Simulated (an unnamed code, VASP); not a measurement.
Pt4Au: VASP beside the unnamed code

```xyz
5
Lattice="2.7712 0.0000 0.0000 0.0000 2.7712 0.0000 0.0000 0.0000 23.8382" Properties=species:S:1:pos:R:3 pbc="T T T"
Au    0.0000    0.0000    8.0632
Pt    1.3856    1.3856    9.9700
Pt    0.0000    0.0000   11.9191
Pt    1.3856    1.3856   13.8682
Pt    0.0000    0.0000   15.7750
```

Alike in both runs: task single point; functional PBEsol; k mesh 13 × 13 × 1; occupations fermi-dirac, width 0.08 eV; no spin polarisation.

|  | VASP | unnamed code |
| --- | --- | --- |
| version | VASP 6.6.1 | unnamed code |
| potentials or method | VASP PAW PBE potentials, release 64 (Au, Pt), cutoff 520 eV | all-electron LAPW, scalar-relativistic |

|  | VASP | unnamed code | unnamed code less VASP |
| --- | --- | --- | --- |
| rms of the force components (eV/Å) | 0.407 | 0.408 | +0.0011 |

VASP's potentials were made for PBE, not for PBEsol. Atom by atom the forces differ by 0.004 eV/Å (rms over components). The unnamed code ran all-electron here, and VASP with PAW potentials.

Neither program's run includes spin-orbit coupling.

Cost of the runs:

- unnamed code: 267 s of wall time on 2 threads of an Arm Neoverse V2, started by `dft run input.yaml --threads 2 --pin off --max-ram 4096MiB --backend cpu --events-out ev --progress --plain --runs-dir out`.

Each run was timed once on a shared host, so it is rough. A run may also have computed things that aren't shown. The unnamed code was a development build.
